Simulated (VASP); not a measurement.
Wanted: the native input for a VASP 6.6.1 run.

- Task: single point
- Functional: PBE
- Potentials or basis: VASP PAW PBE potentials, release 64 (Ga_d, As)
- Cutoff: 500 eV
- k mesh: 10 × 10 × 10
- Occupations: gaussian, width 0.01 eV
- Spin: no spin polarisation
- Dipole correction: no
- Further INCAR settings: ALGO = Normal; EDIFF = 1e-06; NBANDS = 16

The structure of GaAs lies in POSCAR:

```
GaAs
1.0
    0.0000000000      2.8737114797      2.8737114797
    2.8737114797      0.0000000000      2.8737114797
    2.8737114797      2.8737114797      0.0000000000
Ga As
1 1
Direct
    0.0000000000      0.0000000000      0.0000000000
    0.2500000000      0.2500000000      0.2500000000
```

One way to write it, as run:

INCAR

```
SYSTEM = GaAs
ALGO     = Normal         ! electronic algorithm
EDIFF    = 1E-6           ! SCF threshold, eV
ENCUT    = 500            ! plane-wave cutoff, eV
GGA      = PE             ! functional
GGA_COMPAT= .FALSE.      
ISIF     = 2              ! what is computed and relaxed
ISMEAR   = 0              ! smearing method
LASPH    = .TRUE.         ! aspherical terms in the spheres
LCHARG   = .FALSE.        ! write CHGCAR
LREAL    = .FALSE.        ! projectors in reciprocal space
LWAVE    = .FALSE.        ! write WAVECAR
NBANDS   = 16             ! bands
NELM     = 120            ! most SCF steps
PREC     = Accurate       ! precision mode
SIGMA    = 0.01           ! smearing width, eV
```

KPOINTS

```
k-points
0
G
  10 10 10
  0 0 0
```

Potentials or basis: VASP PAW PBE potentials, release 64 (Ga_d, As).

The run is started by

```sh
$ cat potpaw_PBE.64/Ga_d/POTCAR potpaw_PBE.64/As/POTCAR > POTCAR
$ mpirun -np 1 vasp_std > vasp.out
```

Results of the run:

```json
{
  "Pressure": "0.1 GPa",
  "Band gap on the k mesh": "0.16 eV"
}
```

Caveat: semilocal functionals underestimate gaps, and a narrow one can read as zero.

Wall time 20 s on 1 thread of Intel Xeon 8481C, on a shared host, peak memory 0.19 GiB.
